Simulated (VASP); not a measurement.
# BaTiO3 (Pm-3m) in VASP: single point with PBEsol

Aim: the single point of BaTiO3 with PBEsol.

Everything below comes from runs of VASP 6.6.1. Logs are shortened: lines on timing, memory, paths and dates and some standing lists are left out, and cuts for length are marked.

## (1) The cell of the first run

It takes space group Pm-3m (No. 221, cubic). The conventional cell has a = 3.970 Å, b = 3.970 Å, c = 3.970 Å, α = 90.00°, β = 90.00°, γ = 90.00°. Within 3.7 Å of Ba (site symmetry m-3m) lie 12 O at 2.81 Å and 8 Ti at 3.44 Å. Within 2.6 Å of O (site symmetry 4/mmm) lie 2 Ti at 1.99 Å. Within 2.6 Å of Ti (site symmetry m-3m) lie 6 O at 1.99 Å.

## (2) Single point, PBEsol

File INCAR:

```
ALGO = Normal
EDIFF = 1E-6
ENCUT = 600
GGA = PS
GGA_COMPAT = F
ISIF = 2
ISMEAR = 0
LASPH = T
LCHARG = F
LREAL = F
LWAVE = F
NBANDS = 28
NELM = 120
PREC = Accurate
SIGMA = 0.1
```

File KPOINTS:

```
k-points
0
Gamma
  4 4 4
```

File POSCAR:

```
BaTiO3
1.0
    3.9701864706      0.0000000000      0.0000000000
    0.0000000000      3.9701864706      0.0000000000
    0.0000000000      0.0000000000      3.9701864706
Ba O Ti
1 3 1
Direct
    0.0000000000      0.0000000000      0.0000000000
    0.5000000000      0.5000000000      0.0000000000
    0.0000000000      0.5000000000      0.5000000000
    0.5000000000      0.0000000000      0.5000000000
    0.5000000000      0.5000000000      0.5000000000
```

Potentials or basis: VASP PAW PBE potentials, release 64 (Ba_sv, O, Ti_sv).

Run with:

```bash
$ cat potpaw_PBE.64/Ba_sv/POTCAR potpaw_PBE.64/O/POTCAR potpaw_PBE.64/Ti_sv/POTCAR > POTCAR
$ mpirun -np 1 vasp_std > vasp.out
```

OUTCAR:

```text
EDIFF = 1E-6
   ENCUT = 600
   GGA = PS
   ISIF = 2
   ISMEAR = 0
   LASPH = T
   LREAL = F
   NELM = 120
   PREC = Accurate

 ion  position               nearest neighbor table
   1  0.000  0.000  0.000-   2 2.81   3 2.81   4 2.81   3 2.81   4 2.81   2 2.81   3 2.81   3 2.81
                             2 2.81   4 2.81   4 2.81   2 2.81   5 3.44   5 3.44   5 3.44   5 3.44
   2  0.500  0.500  0.000-   5 1.99   5 1.99   1 2.81   1 2.81   1 2.81   1 2.81
   3  0.000  0.500  0.500-   5 1.99   5 1.99   1 2.81   1 2.81   1 2.81   1 2.81
   4  0.500  0.000  0.500-   5 1.99   5 1.99   1 2.81   1 2.81   1 2.81   1 2.81
   5  0.500  0.500  0.500-   2 1.99   3 1.99   4 1.99   2 1.99   4 1.99   3 1.99   1 3.44   1 3.44
                             1 3.44   1 3.44   1 3.44   1 3.44   1 3.44   1 3.44

  LATTYP: Found a simple cubic cell.
 ALAT       =     3.9701864706

  Lattice vectors:

 A1 = (   3.9701864706,   0.0000000000,   0.0000000000)
 A2 = (   0.0000000000,   3.9701864706,   0.0000000000)
 A3 = (   0.0000000000,   0.0000000000,   3.9701864706)

Analysis of symmetry for initial positions (statically):
=====================================================================
 Subroutine PRICEL returns:
 Original cell was already a primitive cell.

 Routine SETGRP: Setting up the symmetry group for a
 simple cubic supercell.

 Subroutine GETGRP returns: Found 48 space group operations
 (whereof 48 operations were pure point group operations)
 out of a pool of 48 trial point group operations.

The static configuration has the point symmetry O_h .

Analysis of symmetry for dynamics (positions and initial velocities):
=====================================================================
 Subroutine PRICEL returns:
 Original cell was already a primitive cell.

 Routine SETGRP: Setting up the symmetry group for a
 simple cubic supercell.

 Subroutine GETGRP returns: Found 48 space group operations
 (whereof 48 operations were pure point group operations)
 out of a pool of 48 trial point group operations.

The dynamic configuration has the point symmetry O_h .

 Subroutine INISYM returns: Found 48 space group operations
 (whereof 48 operations are pure point group operations),
 and found     1 'primitive' translations

----------------------------------------------------------------------------------------
[... 83 lines left out ...]
   NELM   =    120;   NELMIN=  2; NELMDL= -5     # of ELM steps
   EDIFF  = 0.1E-05   stopping-criterion for ELM
   LREAL  =      F    real-space projection
   EDIFFG = 0.1E-04   stopping-criterion for IOM
   NSW    =      0    number of steps for IOM
   IBRION =     -1    ionic relax: 0-MD 1-quasi-New 2-CG
   NFREE  =      0    steps in history (QN), initial steepest desc. (CG)
   ISIF   =      2    stress and relaxation
   ISYM   =      2    0-nonsym 1-usesym 2-fastsym
   POTIM  = 0.5000    time-step for ionic-motion
   TEBEG  =    0.0;   TEEND  =   0.0 temperature during run
   PSTRESS=    0.0 pullay stress
   NELECT =      40.0000    total number of electrons
   NUPDOWN=      -1.0000    fix difference up-down
   EMIN   =  10.00;   EMAX   =-10.00  energy-range for DOS
   EFERMI =   0.00;   METHOD = LEGACY
   ISMEAR =     0;   SIGMA  =   0.10  broadening in eV -4-tet -1-fermi 0-gaus
   EFERMI_NEDOS =   21; number of points for ismear=-14 and -15
   IALGO  =     38    algorithm
   IMIX   =      4    mixing-type and parameters
     AMIX     =   0.40;   BMIX     =  1.00
     AMIX_MAG =   1.60;   BMIX_MAG =  1.00
  volume/ion in A,a.u.               =      12.52        84.46
  Fermi-wavevector in a.u.,A,eV,Ry     =   1.410210  2.664911 27.057817  1.988693
  Thomas-Fermi vector in A             =   2.532187
   LORBIT       =      0    0 simple, 1 ext, 2 COOP (PROOUT), +10 PAW based schemes
   GGA     = PS    functional components
   LHFCALC =     F    Hartree Fock is set to
   AEXX    =    0.0000 exact exchange contribution
   IVDW    =     0    specifies the selected vdW correction
   LEPSILON=     F    determine dielectric tensor
   LRPA    =     F    only Hartree local field effects (RPA)
 non-spin polarized calculation
 Gauss-broadening in eV      SIGMA  =   0.10
  energy-cutoff  :      600.00
  volume of cell :       62.58
 maximum number of plane-waves:      2176
 NGX is ok and might be reduce to    32
   NGX = 15   NGY = 15   NGZ = 15

 number of electron      39.9999981 magnetization

 Free energy of the ion-electron system (eV)
  ---------------------------------------------------
  ext. energy  EPLUGINS =         0.00000000
  ---------------------------------------------------
  free energy    TOTEN  =       -41.96484017 eV

  energy without entropy =      -41.96484017  energy(sigma->0) =      -41.96484017

 E-fermi :   4.3776     XC(G=0): -11.6463

 val. band max:        3.8838906702   @ k =   0.5000   0.5000   0.5000
 cond. band min:       5.6102750064   @ k =   0.0000   0.0000   0.0000
 fundamental gap:      1.7263843361
 Fermi energy:         4.3776226730

 k-point     1 :       0.0000    0.0000    0.0000
  band No.  band energies     occupation
      1     -52.4095      2.00000
      2     -28.7467      2.00000
      3     -28.7467      2.00000
      4     -28.7467      2.00000
      5     -20.8244      2.00000
      6     -12.9869      2.00000
[... 299 lines left out ...]
     27      11.8552      0.00000
     28      11.8552      0.00000

------------------------ aborting loop because EDIFF is reached ----------------------------------------

  FORCE on cell =-STRESS in cart. coord.  units (eV):
  Direction    XX          YY          ZZ          XY          YZ          ZX
  --------------------------------------------------------------------------------------
  -------------------------------------------------------------------------------------
  Total        0.7376995      0.7376995      0.7376995      0.0000000      0.0000000     -0.0000000
  in kB       18.8867564     18.8867564     18.8867564      0.0000000      0.0000000     -0.0000000
  external PRESSURE =      18.8867564 kB  Pullay stress =       0.0000000 kB

 VOLUME and BASIS-vectors are now :
 -----------------------------------------------------------------------------
  energy-cutoff  :      600.00
  volume of cell :       62.58
      direct lattice vectors                 reciprocal lattice vectors
     3.970186471  0.000000000  0.000000000     0.251877338  0.000000000  0.000000000
     0.000000000  3.970186471  0.000000000     0.000000000  0.251877338  0.000000000
     0.000000000  0.000000000  3.970186471     0.000000000  0.000000000  0.251877338

 POSITION                                       TOTAL-FORCE (eV/Angst)
 -----------------------------------------------------------------------------------
      0.00000      0.00000      0.00000         0.000000      0.000000      0.000000
      1.98509      1.98509      0.00000         0.000000      0.000000      0.000000
      0.00000      1.98509      1.98509         0.000000      0.000000      0.000000
      1.98509      0.00000      1.98509         0.000000      0.000000      0.000000
      1.98509      1.98509      1.98509         0.000000      0.000000      0.000000
 -----------------------------------------------------------------------------------
    total drift:                                0.000000     -0.000000     -0.000000

  FREE ENERGIE OF THE ION-ELECTRON SYSTEM (eV)
  ---------------------------------------------------
  free  energy   TOTEN  =       -41.9648401703 eV

  energy  without entropy=      -41.9648401703  energy(sigma->0) =      -41.96484017
```

stdout:

```text
POSCAR found type information on POSCAR BaO Ti
 POSCAR found :  3 types and       5 ions
 scaLAPACK will be used
 -----------------------------------------------------------------------------
|                                                                             |
|                                                                             |
|     You enforced a specific xc type in the INCAR file but a different       |
|     I HOPE YOU KNOW WHAT YOU ARE DOING!                                     |
|                                                                             |
 -----------------------------------------------------------------------------

 LDA part: xc-table for (Slater+PW92), standard interpolation
 POSCAR, INCAR and KPOINTS ok, starting setup
 FFT: planning ... GRIDC
 FFT: planning ... GRID_SOFT
 FFT: planning ... GRID
 WAVECAR not read
 entering main loop
```

It took 22 s on 1 thread of Intel Xeon 8481C, shared host; peak memory 0.18 GiB.

Results:

```
Free energy            : -41.9648 eV
Pressure               : 1.9 GPa
Band gap on the k mesh : 1.73 eV (least direct gap 1.85 eV)
```

Caveat: the PAW data sets were made with another functional, which shifts forces and pressure a little; spin-orbit coupling is left out, which moves the levels of the heavy elements.
